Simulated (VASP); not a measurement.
# Li4MoAs2 (I4/mmm) in VASP: notebook

Runs on Li4MoAs2. Level: PBE. Tasks: single point, relaxation of cell and atoms.

All numbers are computed with VASP 6.6.1; they aren't measurements. Logs are shortened: lines on timing, memory, paths and dates and some standing lists are left out, and cuts for length are marked.

**1. The cell of the first run**

The structure is tetragonal, space group I4/mmm (No. 139). Conventional cell: a = 4.534 Å, b = 4.534 Å, c = 13.133 Å, α = 90.00°, β = 90.00°, γ = 90.00°. Within 3.0 Å of Li (site symmetry mmm) lie 2 Mo at 2.27 Å and 4 As at 2.61 Å. Within 3.5 Å of Li (site symmetry 4mm) lie 5 As at 2.63 to 3.48 Å and 1 Mo at 2.64 Å and 8 Li at 3.46 to 3.48 Å. Within 3.0 Å of Mo (site symmetry 4/mmm) lie 6 Li at 2.27 to 2.64 Å. As (site symmetry 4mm) has 1 As at 2.60 Å and 9 Li at 2.61 to 3.48 Å and 4 Mo at 3.46 Å within 3.5 Å.

**2. Single point, PBE**

Input file INCAR:

```
SYSTEM = Li4MoAs2
ALGO = Normal
EDIFF = 1E-6
ENCUT = 520
GGA = PE
ISIF = 2
ISMEAR = 0
LASPH = .True.
LCHARG = .True.
LELF = .True.
LREAL = .False.
LVHAR = .True.
LWAVE = .False.
NBANDS = 27
NELM = 80
PREC = Accurate
SIGMA = 0.1
```

Input file KPOINTS:

```
k-points
0
Gamma
  6 6 6
  0 0 0
```

Input file POSCAR:

```
Li4MoAs2
1.0
   -2.2672198436      2.2672198436      6.5665261597
    2.2672198436     -2.2672198436      6.5665261597
    2.2672198436      2.2672198436     -6.5665261597
Li Mo As
4 1 2
Direct
    0.5000000000      0.0000000000      0.5000000000
    0.0000000000      0.5000000000      0.5000000000
    0.2009452116      0.2009452116      0.0000000000
    0.7990547884      0.7990547884      0.0000000000
    0.0000000000      0.0000000000      0.0000000000
    0.4011208712      0.4011208712      0.0000000000
    0.5988791288      0.5988791288      0.0000000000
```

Potentials or basis: VASP PAW PBE potentials, release 64 (Li_sv, Mo_sv, As).

Started as:

```bash
$ cat potpaw_PBE.64/Li_sv/POTCAR potpaw_PBE.64/Mo_sv/POTCAR potpaw_PBE.64/As/POTCAR > POTCAR
$ mpirun -np 1 vasp_std > vasp.out
```

OUTCAR:

```text
SYSTEM = Li4MoAs2
   EDIFF = 1E-6
   ENCUT = 520
   GGA = PE
   ISIF = 2
   ISMEAR = 0
   LASPH = .True.
   LREAL = .False.
   NELM = 80
   PREC = Accurate

 ion  position               nearest neighbor table
   1  0.500  0.000  0.500-   5 2.27   5 2.27   6 2.61   7 2.61   6 2.61   7 2.61
   2  0.000  0.500  0.500-   5 2.27   5 2.27   6 2.61   7 2.61   7 2.61   6 2.61
   3  0.201  0.201  0.000-   6 2.63   5 2.64
   4  0.799  0.799  0.000-   7 2.63   5 2.64
   5  0.000  0.000  0.000-   1 2.27   2 2.27   2 2.27   1 2.27   3 2.64   4 2.64
   6  0.401  0.401  0.000-   7 2.60   1 2.61   2 2.61   1 2.61   2 2.61   3 2.63
   7  0.599  0.599  0.000-   6 2.60   2 2.61   1 2.61   1 2.61   2 2.61   4 2.63

  LATTYP: Found a body centered tetragonal cell.
 ALAT       =     4.5344396872
 C/A-ratio  =     2.8962899995

  Lattice vectors:

 A1 = (  -2.2672198436,   2.2672198436,   6.5665261597)
 A2 = (   2.2672198436,  -2.2672198436,   6.5665261597)
 A3 = (   2.2672198436,   2.2672198436,  -6.5665261597)

Analysis of symmetry for initial positions (statically):
=====================================================================
 Subroutine PRICEL returns:
 Original cell was already a primitive cell.

 Routine SETGRP: Setting up the symmetry group for a
 body centered tetragonal supercell.

 Subroutine GETGRP returns: Found 16 space group operations
 (whereof 16 operations were pure point group operations)
 out of a pool of 16 trial point group operations.

The static configuration has the point symmetry D_4h.

Analysis of symmetry for dynamics (positions and initial velocities):
=====================================================================
 Subroutine PRICEL returns:
 Original cell was already a primitive cell.

 Routine SETGRP: Setting up the symmetry group for a
 body centered tetragonal supercell.

 Subroutine GETGRP returns: Found 16 space group operations
 (whereof 16 operations were pure point group operations)
 out of a pool of 16 trial point group operations.

The dynamic configuration has the point symmetry D_4h.

 Subroutine INISYM returns: Found 16 space group operations
 (whereof 16 operations are pure point group operations),
 and found     1 'primitive' translations

----------------------------------------------------------------------------------------

                                     Primitive cell

  volume of cell :     135.0153

  direct lattice vectors                    reciprocal lattice vectors
    -2.267219844  2.267219844  6.566526160     0.000000000  0.220534414  0.076143761
     2.267219844 -2.267219844  6.566526160     0.220534414  0.000000000  0.076143761
     2.267219844  2.267219844 -6.566526160     0.220534414  0.220534414  0.000000000

  length of vectors
     7.307519240  7.307519240  7.307519240     0.233309452  0.233309452  0.311882759

  position of ions in fractional coordinates (direct lattice)
     0.500000000  0.000000000  0.500000000
     0.000000000  0.500000000  0.500000000
     0.200945212  0.200945212  0.000000000
     0.799054788  0.799054788  0.000000000
     0.000000000  0.000000000  0.000000000
     0.401120871  0.401120871  0.000000000
     0.598879129  0.598879129  0.000000000

  ion indices of the primitive-cell ions
   primitive index   ion index
                 1           1
                 2           2
                 3           3
                 4           4
                 5           5
                 6           6
                 7           7

----------------------------------------------------------------------------------------

 KPOINTS: k-points

Automatic generation of k-mesh.
 Grid dimensions read from file:
 generate k-points for:    6    6    6

 Generating k-lattice:

  Cartesian coordinates                     Fractional coordinates (reciprocal lattice)
     0.000000000  0.036755736  0.012690627     0.166666667  0.000000000  0.000000000
     0.036755736  0.000000000  0.012690627     0.000000000  0.166666667  0.000000000
     0.036755736  0.036755736  0.000000000     0.000000000  0.000000000  0.166666667

  Length of vectors
     0.038884909  0.038884909  0.051980460

  Shift w.r.t. Gamma in fractional coordinates (k-lattice)
     0.000000000  0.000000000  0.000000000

 Subroutine IBZKPT returns following result:
 ===========================================

 Found     30 irreducible k-points:

 Following reciprocal coordinates:
            Coordinates               Weight
  0.000000  0.000000  0.000000      1.000000
  0.166667  0.000000 -0.000000      8.000000
  0.333333  0.000000 -0.000000      8.000000
  0.500000  0.000000 -0.000000      4.000000
  0.166667  0.166667 -0.000000      8.000000
  0.333333  0.166667 -0.000000     16.000000
[... 16 lines left out ...]
 -0.333333 -0.333333  0.166667      8.000000
 -0.166667 -0.333333  0.166667      8.000000
 [... further k-points ...]
   k-points           NKPTS =     30   k-points in BZ     NKDIM =     30   number of bands    NBANDS=     27
   number of dos      NEDOS =    301   number of ions     NIONS =      7
   total plane-waves  NPLWV = 157464
   dimension x,y,z NGX =    54 NGY =   54 NGZ =   54
   dimension x,y,z NGXF=   108 NGYF=  108 NGZF=  108
   ions per type =               4   1   2
   NGX,Y,Z   is equivalent  to a cutoff of  12.28, 12.28, 12.28 a.u.
   NGXF,Y,Z  is equivalent  to a cutoff of  24.57, 24.57, 24.57 a.u.
 SYSTEM =  Li4MoAs2
   PREC   = accura    normal or accurate (medium, high low for compatibility)
   ISTART =      0    job   : 0-new  1-cont  2-samecut
   ICHARG =      2    charge: 1-file 2-atom 10-const
   ISPIN  =      1    spin polarized calculation?
   LNONCOLLINEAR =      F non collinear calculations
   LSORBIT =      F    spin-orbit coupling
   LASPH  =      T    aspherical Exc in radial PAW
   ENCUT  =  520.0 eV  38.22 Ry    6.18 a.u.  13.59 13.59 13.59*2*pi/ulx,y,z
   NELM   =     80;   NELMIN=  2; NELMDL= -5     # of ELM steps
   EDIFF  = 0.1E-05   stopping-criterion for ELM
   LREAL  =      F    real-space projection
   EDIFFG = 0.1E-04   stopping-criterion for IOM
   NSW    =      0    number of steps for IOM
   IBRION =     -1    ionic relax: 0-MD 1-quasi-New 2-CG
   NFREE  =      0    steps in history (QN), initial steepest desc. (CG)
   ISIF   =      2    stress and relaxation
   ISYM   =      2    0-nonsym 1-usesym 2-fastsym
   POTIM  = 0.5000    time-step for ionic-motion
   TEBEG  =    0.0;   TEEND  =   0.0 temperature during run
   PSTRESS=    0.0 pullay stress
   NELECT =      36.0000    total number of electrons
   NUPDOWN=      -1.0000    fix difference up-down
   EMIN   =  10.00;   EMAX   =-10.00  energy-range for DOS
   EFERMI =   0.00;   METHOD = LEGACY
   ISMEAR =     0;   SIGMA  =   0.10  broadening in eV -4-tet -1-fermi 0-gaus
   EFERMI_NEDOS =   21; number of points for ismear=-14 and -15
   IALGO  =     38    algorithm
   IMIX   =      4    mixing-type and parameters
     AMIX     =   0.40;   BMIX     =  1.00
     AMIX_MAG =   1.60;   BMIX_MAG =  1.00
  volume/ion in A,a.u.               =      19.29       130.16
  Fermi-wavevector in a.u.,A,eV,Ry     =   1.053694  1.991194 15.106167  1.110272
  Thomas-Fermi vector in A             =   2.188826
   LORBIT       =      0    0 simple, 1 ext, 2 COOP (PROOUT), +10 PAW based schemes
   GGA     = PE    functional components
   LHFCALC =     F    Hartree Fock is set to
   AEXX    =    0.0000 exact exchange contribution
   IVDW    =     0    specifies the selected vdW correction
   LEPSILON=     F    determine dielectric tensor
   LRPA    =     F    only Hartree local field effects (RPA)
 non-spin polarized calculation
 Gauss-broadening in eV      SIGMA  =   0.10
  energy-cutoff  :      520.00
  volume of cell :      135.02
 maximum number of plane-waves:      3657
   NGX = 27   NGY = 27   NGZ = 27

 number of electron      35.9999998 magnetization

 Free energy of the ion-electron system (eV)
  ---------------------------------------------------
  ext. energy  EPLUGINS =         0.00000000
  ---------------------------------------------------
  free energy    TOTEN  =       -23.58493814 eV

  energy without entropy =      -23.55984903  energy(sigma->0) =      -23.57239358

 E-fermi :   3.3210     XC(G=0):  -8.6765

 val. band max:        3.3024635770   @ k =  -0.1667   0.3333   0.1667
 cond. band min:       3.3231817594   @ k =  -0.3333  -0.3333   0.1667
 fundamental gap:      0.0207181824
 Fermi energy:         3.3209505336

 k-point     1 :       0.0000    0.0000    0.0000
  band No.  band energies     occupation
      1     -56.7377      2.00000
      2     -43.5419      2.00000
      3     -43.5394      2.00000
      4     -42.2353      2.00000
      5     -42.2315      2.00000
      6     -30.9662      2.00000
[... 19 lines left out ...]
     26       8.8056      0.00000
     27       8.9197      0.00000

 k-point     2 :       0.1667    0.0000   -0.0000
  band No.  band energies     occupation
      1     -56.7375      2.00000
      2     -43.5417      2.00000
      3     -43.5396      2.00000
      4     -42.2366      2.00000
      5     -42.2325      2.00000
      6     -30.9661      2.00000
[... 19 lines left out ...]
     26       8.1793      0.00000
     27       8.1952      0.00000

 k-point     3 :       0.3333    0.0000   -0.0000
  band No.  band energies     occupation
      1     -56.7372      2.00000
      2     -43.5413      2.00000
      3     -43.5400      2.00000
      4     -42.2407      2.00000
      5     -42.2332      2.00000
      6     -30.9658      2.00000
[... 594 lines left out ...]
      1     -56.7374      2.00000
      2     -43.5417      2.00000
      3     -43.5395      2.00000
      4     -42.2371      2.00000
      5     -42.2343      2.00000
      6     -30.9597      2.00000
[... 19 lines left out ...]
     26       7.9236      0.00000
     27       8.6479      0.00000

 k-point    24 :      -0.1667   -0.3333    0.1667
  band No.  band energies     occupation
      1     -56.7375      2.00000
      2     -43.5418      2.00000
      3     -43.5394      2.00000
      4     -42.2366      2.00000
      5     -42.2325      2.00000
      6     -30.9661      2.00000
[... 19 lines left out ...]
     26       8.0152      0.00000
     27       8.0825      0.00000

 [... further k-points ...]

------------------------ aborting loop because EDIFF is reached ----------------------------------------

  FORCE on cell =-STRESS in cart. coord.  units (eV):
  Direction    XX          YY          ZZ          XY          YZ          ZX
  --------------------------------------------------------------------------------------
  -------------------------------------------------------------------------------------
  Total        0.1323210      0.1323210     -0.0230049      0.0000000      0.0000000      0.0000000
  in kB        1.5702056      1.5702056     -0.2729904      0.0000000      0.0000000      0.0000000
  external PRESSURE =       0.9558070 kB  Pullay stress =       0.0000000 kB

 VOLUME and BASIS-vectors are now :
 -----------------------------------------------------------------------------
  energy-cutoff  :      520.00
  volume of cell :      135.02
      direct lattice vectors                 reciprocal lattice vectors
    -2.267219844  2.267219844  6.566526160     0.000000000  0.220534414  0.076143761
     2.267219844 -2.267219844  6.566526160     0.220534414  0.000000000  0.076143761
     2.267219844  2.267219844 -6.566526160     0.220534414  0.220534414  0.000000000

 POSITION                                       TOTAL-FORCE (eV/Angst)
 -----------------------------------------------------------------------------------
      0.00000      2.26722      0.00000         0.000000      0.000000      0.000000
      2.26722      0.00000      0.00000         0.000000      0.000000      0.000000
      0.00000      0.00000      2.63902        -0.000000     -0.000000      0.005783
      0.00000      0.00000     10.49403         0.000000      0.000000     -0.005783
      0.00000      0.00000      0.00000         0.000000      0.000000      0.000000
      0.00000      0.00000      5.26794        -0.000000     -0.000000     -0.021245
      0.00000      0.00000      7.86511         0.000000      0.000000      0.021245
 -----------------------------------------------------------------------------------
    total drift:                               -0.000000     -0.000000      0.000000

  FREE ENERGIE OF THE ION-ELECTRON SYSTEM (eV)
  ---------------------------------------------------
  free  energy   TOTEN  =       -23.5849381361 eV

  energy  without entropy=      -23.5598490305  energy(sigma->0) =      -23.57239358
```

It took 2.2 min on 1 thread of Intel Xeon 6975P-C (Granite Rapids), shared host; peak memory 0.44 GiB.

Results:

```yaml
Free_energy: -23.5849 eV
Largest_force: 0.021 eV/Å
Band_gap_on_the_k_mesh: zero (bands 18 and 19 overlap by 0.35 eV)
```

Forces in eV/Å, atoms in the order of the input:
```
Li   0.000  0.000  0.000
Li   0.000  0.000  0.000
Li   0.000  0.000  0.006
Li   0.000  0.000 -0.006
Mo   0.000  0.000  0.000
As   0.000  0.000 -0.021
As   0.000  0.000  0.021
```

Levels at points of the mesh, in eV from the Fermi level:
```csv
k point,band 14,band 15,band 16,band 17,band 18,band 19,band 20,band 21,band 22,band 23
"(0.00, 0.00, 0.00)",-1.43,-1.43,-0.81,-0.40,-0.24,0.40,1.16,1.33,1.33,2.01
"(0.50, 0.00, 0.00)",-2.42,-0.63,-0.45,-0.39,-0.14,-0.07,0.38,1.48,2.36,2.89
"(0.50, 0.50, 0.00)",-3.03,-2.59,-1.46,-0.62,-0.39,0.33,0.82,1.20,1.71,2.02
"(0.50, 0.50, 0.50)",-1.14,-1.14,-0.84,-0.72,-0.42,-0.23,0.53,1.43,1.46,1.46
```

Caveat: the cutoff is under 1.25 times the usual one of these potentials, so pressure, stress and relaxed cells hold a basis-set (Pulay) error.

(Part 1 of 2 ends here.)

The gap in the log of VASP goes by the Fermi energy; the results here count the filled bands.